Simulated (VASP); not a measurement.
# As in VASP: single point with PBEsol

Aim: the single point of As with PBEsol.

Everything below comes from runs of VASP 6.6.1. Logs are shortened: lines on timing, memory, paths and dates and some standing lists are left out, and cuts for length are marked.

### Step 1. The cell of the first run

The cell holds a sheet with vacuum, 2 atoms: a = 3.544 Å, b = 3.544 Å, c = 26.600 Å, α = 90.00°, β = 90.00°, γ = 120.00°.

### Step 2. Single point, PBEsol

INCAR

```
  PREC = Accurate
  ENCUT = 400
  EDIFF = 1E-6
  ISMEAR = 0
  SIGMA = 0.03
  LREAL = F
  LASPH = T
  NELM = 120
  ALGO = Normal
  ISIF = 2
  LWAVE = F
  LCHARG = T
  LDIPOL = T
  IDIPOL = 3
  DIPOL = 0.5 0.5 0.289
  GGA = PS
  LELF = T
  LVHAR = T
  LVACPOTAV = T
  NBANDS = 12
  GGA_COMPAT = F
  NELMDL = -8
```

KPOINTS

```
regular mesh
0
Gamma
  12 12 1
```

POSCAR

```
As
1.0
    3.5441019943      0.0000000000      0.0000000000
   -1.7720509971      3.0692823606      0.0000000000
    0.0000000000      0.0000000000     26.6000000028
As
2
Direct
    0.3333333333      0.6666666667      0.2633536693
    0.6666666667      0.3333333333      0.3155936991
```

Potentials or basis: VASP PAW PBE potentials, release 64 (As).

Started as:

```bash
cat potpaw_PBE.64/As/POTCAR > POTCAR
mpirun -np 1 vasp_std > vasp.out
```

OUTCAR:

```text
PREC = Accurate
   ENCUT = 400
   EDIFF = 1E-6
   ISMEAR = 0
   LREAL = F
   LASPH = T
   NELM = 120
   ISIF = 2
   GGA = PS
   NELMDL = -8

 ion  position               nearest neighbor table
   1  0.333  0.667  0.263-   2 2.47   2 2.47   2 2.47
   2  0.667  0.333  0.316-   1 2.47   1 2.47   1 2.47

  LATTYP: Found a hexagonal cell.
 ALAT       =     3.5441019943
 C/A-ratio  =     7.5054273397

  Lattice vectors:

 A1 = (   3.5441019943,   0.0000000000,   0.0000000000)
 A2 = (  -1.7720509971,   3.0692823606,   0.0000000000)
 A3 = (   0.0000000000,   0.0000000000,  26.6000000028)

Analysis of symmetry for initial positions (statically):
=====================================================================
 Subroutine PRICEL returns:
 Original cell was already a primitive cell.

 Routine SETGRP: Setting up the symmetry group for a
 hexagonal supercell.

 Subroutine GETGRP returns: Found 12 space group operations
 (whereof  6 operations were pure point group operations)
 out of a pool of 24 trial point group operations.

The static configuration has the point symmetry C_3v.
 The point group associated with its full space group is D_3d.

Analysis of symmetry for dynamics (positions and initial velocities):
=====================================================================
 Subroutine PRICEL returns:
 Original cell was already a primitive cell.

 Routine SETGRP: Setting up the symmetry group for a
 hexagonal supercell.

 Subroutine GETGRP returns: Found 12 space group operations
 (whereof  6 operations were pure point group operations)
 out of a pool of 24 trial point group operations.

The dynamic configuration has the point symmetry C_3v.
 The point group associated with its full space group is D_3d.

 Subroutine INISYM returns: Found 12 space group operations
 (whereof  6 operations are pure point group operations),
 and found     1 'primitive' translations

----------------------------------------------------------------------------------------

                                     Primitive cell

  volume of cell :     289.3508

  direct lattice vectors                    reciprocal lattice vectors
     3.544101994  0.000000000  0.000000000     0.282158923  0.162904530  0.000000000
    -1.772050997  3.069282361  0.000000000     0.000000000  0.325809060  0.000000000
     0.000000000  0.000000000 26.600000003     0.000000000  0.000000000  0.037593985

  length of vectors
     3.544101994  3.544101994 26.600000003     0.325809060  0.325809060  0.037593985

  position of ions in fractional coordinates (direct lattice)
     0.333333333  0.666666667  0.263353669
     0.666666667  0.333333333  0.315593699

  ion indices of the primitive-cell ions
   primitive index   ion index
                 1           1
                 2           2

----------------------------------------------------------------------------------------

 KPOINTS: regular mesh

Automatic generation of k-mesh.
 Grid dimensions read from file:
 generate k-points for:   12   12    1

 Generating k-lattice:

  Cartesian coordinates                     Fractional coordinates (reciprocal lattice)
     0.023513244  0.013575377  0.000000000     0.083333333  0.000000000  0.000000000
     0.000000000  0.027150755  0.000000000     0.000000000  0.083333333  0.000000000
     0.000000000  0.000000000  0.037593985     0.000000000  0.000000000  1.000000000

  Length of vectors
     0.027150755  0.027150755  0.037593985

  Shift w.r.t. Gamma in fractional coordinates (k-lattice)
     0.000000000  0.000000000  0.000000000

 Subroutine IBZKPT returns following result:
 ===========================================

 Found     19 irreducible k-points:

 Following reciprocal coordinates:
            Coordinates               Weight
  0.000000  0.000000  0.000000      1.000000
  0.083333  0.000000  0.000000      6.000000
  0.166667  0.000000  0.000000      6.000000
  0.250000  0.000000  0.000000      6.000000
  0.333333 -0.000000  0.000000      6.000000
  0.416667 -0.000000  0.000000      6.000000
[... 11 lines left out ...]
  0.333333  0.250000  0.000000     12.000000
  0.333333  0.333333  0.000000      2.000000
   k-points           NKPTS =     19   k-points in BZ     NKDIM =     19   number of bands    NBANDS=     12
   number of dos      NEDOS =    301   number of ions     NIONS =      2
   total plane-waves  NPLWV = 103680
   dimension x,y,z NGX =    24 NGY =   24 NGZ =  180
   dimension x,y,z NGXF=    48 NGYF=   48 NGZF=  360
   ions per type =               2
   NGX,Y,Z   is equivalent  to a cutoff of  11.26, 11.26, 11.25 a.u.
   NGXF,Y,Z  is equivalent  to a cutoff of  22.52, 22.52, 22.50 a.u.
 SYSTEM =  unknown system
   PREC   = accura    normal or accurate (medium, high low for compatibility)
   ISTART =      0    job   : 0-new  1-cont  2-samecut
   ICHARG =      2    charge: 1-file 2-atom 10-const
   ISPIN  =      1    spin polarized calculation?
   LNONCOLLINEAR =      F non collinear calculations
   LSORBIT =      F    spin-orbit coupling
   LASPH  =      T    aspherical Exc in radial PAW
   ENCUT  =  400.0 eV  29.40 Ry    5.42 a.u.   5.78  5.78 43.38*2*pi/ulx,y,z
   NELM   =    120;   NELMIN=  2; NELMDL= -8     # of ELM steps
   EDIFF  = 0.1E-05   stopping-criterion for ELM
   LREAL  =      F    real-space projection
   EDIFFG = 0.1E-04   stopping-criterion for IOM
   NSW    =      0    number of steps for IOM
   IBRION =     -1    ionic relax: 0-MD 1-quasi-New 2-CG
   NFREE  =      0    steps in history (QN), initial steepest desc. (CG)
   ISIF   =      2    stress and relaxation
   ISYM   =      2    0-nonsym 1-usesym 2-fastsym
   POTIM  = 0.5000    time-step for ionic-motion
   TEBEG  =    0.0;   TEEND  =   0.0 temperature during run
   PSTRESS=    0.0 pullay stress
   NELECT =      10.0000    total number of electrons
   NUPDOWN=      -1.0000    fix difference up-down
   EMIN   =  10.00;   EMAX   =-10.00  energy-range for DOS
   EFERMI =   0.00;   METHOD = LEGACY
   ISMEAR =     0;   SIGMA  =   0.03  broadening in eV -4-tet -1-fermi 0-gaus
   EFERMI_NEDOS =   21; number of points for ismear=-14 and -15
   IALGO  =     38    algorithm
   IMIX   =      4    mixing-type and parameters
     AMIX     =   0.40;   BMIX     =  1.00
     AMIX_MAG =   1.60;   BMIX_MAG =  1.00
  volume/ion in A,a.u.               =     144.68       976.32
  Fermi-wavevector in a.u.,A,eV,Ry     =   0.533253  1.007702  3.868935  0.284359
  Thomas-Fermi vector in A             =   1.557114
   LORBIT       =      0    0 simple, 1 ext, 2 COOP (PROOUT), +10 PAW based schemes
   GGA     = PS    functional components
   LHFCALC =     F    Hartree Fock is set to
   AEXX    =    0.0000 exact exchange contribution
   IVDW    =     0    specifies the selected vdW correction
   LEPSILON=     F    determine dielectric tensor
   LRPA    =     F    only Hartree local field effects (RPA)
 non-spin polarized calculation
 Gauss-broadening in eV      SIGMA  =   0.03
  energy-cutoff  :      400.00
  volume of cell :      289.35
 maximum number of plane-waves:      5284
 NGX is ok and might be reduce to    24

 dipolmoment           0.000000      0.000000     -0.000005 electrons x Angstroem

 number of electron      10.0000002 magnetization

 dipolmoment           0.000000      0.000000      0.000001 electrons x Angstroem

 Free energy of the ion-electron system (eV)
  ---------------------------------------------------
  ext. energy  EPLUGINS =         0.00000000
  ---------------------------------------------------
  free energy    TOTEN  =       -10.01100529 eV

  energy without entropy =      -10.01100529  energy(sigma->0) =      -10.01100529

 E-fermi :  -3.6784     XC(G=0):  -1.9978

 val. band max:       -3.8724498420   @ k =   0.0000   0.0000   0.0000
 cond. band min:      -2.3868265624   @ k =   0.3333  -0.0000   0.0000
 fundamental gap:      1.4856232796
 Fermi energy:        -3.6783786959

 k-point     1 :       0.0000    0.0000    0.0000
  band No.  band energies     occupation
      1     -17.7549      2.00000
      2     -11.1996      2.00000
      3      -4.6148      2.00000
      4      -3.8725      2.00000
      5      -3.8724      2.00000
      6      -1.7942      0.00000
      7      -0.3207      0.00000
      8      -0.3207      0.00000
      9       0.9775      0.00000
     10       1.2387      0.00000
     11       1.6288      0.00000
     12       1.9119      0.00000

 k-point     2 :       0.0833    0.0000    0.0000
  band No.  band energies     occupation
      1     -17.6578      2.00000
      2     -11.1749      2.00000
      3      -4.8238      2.00000
      4      -4.5621      2.00000
      5      -4.0967      2.00000
      6      -1.1887      0.00000
      7      -0.4092      0.00000
      8      -0.0920      0.00000
      9       1.1184      0.00000
     10       1.3508      0.00000
     11       1.7389      0.00000
     12       2.0266      0.00000

 k-point     3 :       0.1667    0.0000    0.0000
  band No.  band energies     occupation
      1     -17.3693      2.00000
      2     -11.1497      2.00000
      3      -6.2465      2.00000
      4      -4.5887      2.00000
      5      -4.4403      2.00000
      6      -1.6320      0.00000
      7       0.3472      0.00000
      8       0.3485      0.00000
      9       1.4655      0.00000
     10       1.7023      0.00000
     11       2.0663      0.00000
     12       2.3579      0.00000
[... 211 lines left out ...]
 k-point    18 :       0.3333    0.2500    0.0000
  band No.  band energies     occupation
      1     -14.6603      2.00000
      2     -13.3713      2.00000
      3      -8.3166      2.00000
      4      -6.5203      2.00000
      5      -5.5552      2.00000
      6      -1.8050      0.00000
      7       0.1830      0.00000
      8       0.8517      0.00000
      9       3.8583      0.00000
     10       4.4869      0.00000
     11       4.8198      0.00000
     12       5.3122      0.00000

 k-point    19 :       0.3333    0.3333    0.0000
  band No.  band energies     occupation
      1     -13.9961      2.00000
      2     -13.9961      2.00000
      3      -8.5700      2.00000
      4      -6.0120      2.00000
      5      -6.0120      2.00000
      6      -2.0740      0.00000
      7       0.7017      0.00000
      8       0.7017      0.00000
      9       4.1785      0.00000
     10       5.1837      0.00000
     11       5.1838      0.00000
     12       5.8808      0.00000

------------------------ aborting loop because EDIFF is reached ----------------------------------------

  FORCE on cell =-STRESS in cart. coord.  units (eV):
  Direction    XX          YY          ZZ          XY          YZ          ZX
  --------------------------------------------------------------------------------------
  -------------------------------------------------------------------------------------
  Total        0.1084847      0.1084847      0.1509917      0.0000000     -0.0000000      0.0000000
  in kB        0.6006956      0.6006956      0.8360628      0.0000000     -0.0000000      0.0000000
  external PRESSURE =       0.6791513 kB  Pullay stress =       0.0000000 kB

 VOLUME and BASIS-vectors are now :
 -----------------------------------------------------------------------------
  energy-cutoff  :      400.00
  volume of cell :      289.35
      direct lattice vectors                 reciprocal lattice vectors
     3.544101994  0.000000000  0.000000000     0.282158923  0.162904530  0.000000000
    -1.772050997  3.069282361  0.000000000     0.000000000  0.325809060  0.000000000
     0.000000000  0.000000000 26.600000003     0.000000000  0.000000000  0.037593985

 POSITION                                       TOTAL-FORCE (eV/Angst)
 -----------------------------------------------------------------------------------
     -0.00000      2.04619      7.00521        -0.000000      0.000000     -0.114407
      1.77205      1.02309      8.39479         0.000000     -0.000000      0.114407
 -----------------------------------------------------------------------------------
    total drift:                               -0.000000     -0.000000      0.000011

  FREE ENERGIE OF THE ION-ELECTRON SYSTEM (eV)
  ---------------------------------------------------
  free  energy   TOTEN  =       -10.0110052905 eV

  energy  without entropy=      -10.0110052905  energy(sigma->0) =      -10.01100529

 vacuum level on the upper side and lower side of the slab         1.454         1.454
```

It used 62 s of CPU time on 1 thread of Intel Xeon 8481C, with other jobs on the host.

Results:

* Free energy: -10.0110 eV
* Largest force: 0.114 eV/Å
* Band gap on the k mesh: 1.49 eV (least direct gap 2.08 eV)

Forces in eV/Å, atoms in the order of the input:
```
As   0.000  0.000 -0.114
As   0.000  0.000  0.114
```

Levels at points of the mesh, in eV from the valence-band top:
| k point | band 1 | band 2 | band 3 | band 4 | band 5 | band 6 | band 7 | band 8 | band 9 | band 10 |
| --- | --- | --- | --- | --- | --- | --- | --- | --- | --- | --- |
| (0.00, 0.00, 0.00) | -13.88 | -7.33 | -0.74 | 0.00 | 0.00 | 2.08 | 3.55 | 3.55 | 4.85 | 5.11 |
| (0.50, 0.00, 0.00) | -11.29 | -9.30 | -3.62 | -2.00 | -1.75 | 1.86 | 3.02 | 4.57 | 6.14 | 8.40 |

Caveat: the PAW data sets were made with another functional, which shifts forces and pressure a little.
